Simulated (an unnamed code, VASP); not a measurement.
**One calculation of SnTe, two programs**

```
Te Sn
1.0
     0.00000    3.53743    3.53743
     3.53743    0.00000    3.53743
     3.53743    3.53743    0.00000
Te Sn
1 1
Direct
  0.25000 0.25000 0.25000
  0.00000 0.00000 0.00000
```

Alike in both runs: task single point; functional PBE0; k mesh 4 × 4 × 4; occupations fermi-dirac, width 0.05 eV; no spin polarisation.

|  | VASP | unnamed code |
| --- | --- | --- |
| version | VASP 6.6.1 | unnamed code |
| potentials or method | VASP PAW PBE potentials, release 64 (Te, Sn_d) | unnamed-code PAW |
| plane-wave cutoff (eV) | 520 | 420 |
| valence electrons in the cell | 20 | 30 |

The unnamed code gave:

| Quantity | Value |
| --- | --- |
| gap on the k mesh at the Fermi level (eV) | 0.73 |
| least direct gap on the mesh (eV) | 1.70 |
| pressure (GPa) | 1.1 |

Estimate VASP's values.

gap on the k mesh at the Fermi level (eV): 0.76; least direct gap on the mesh (eV): 1.71; pressure (GPa): 0.9.

The functional is the same, so the differences come from potentials, cutoffs and numerics. VASP's potentials hold 20 valence electrons a cell and the unnamed code's 30, so a difference there can come from the potentials and not from the codes.

Neither program's run includes spin-orbit coupling.

Run times:

- unnamed code: 138 s of wall time on 2 threads of an Intel Xeon at 2.5 GHz (Skylake/Cascade Lake), started by `dft run input.yaml --threads 2 --pin off --max-ram 5632MiB --backend cpu --events-out ev --progress --plain --runs-dir out`.

Each run was timed once on a shared host, so it is rough. A run may also have computed things that aren't shown. The unnamed code was a development build.
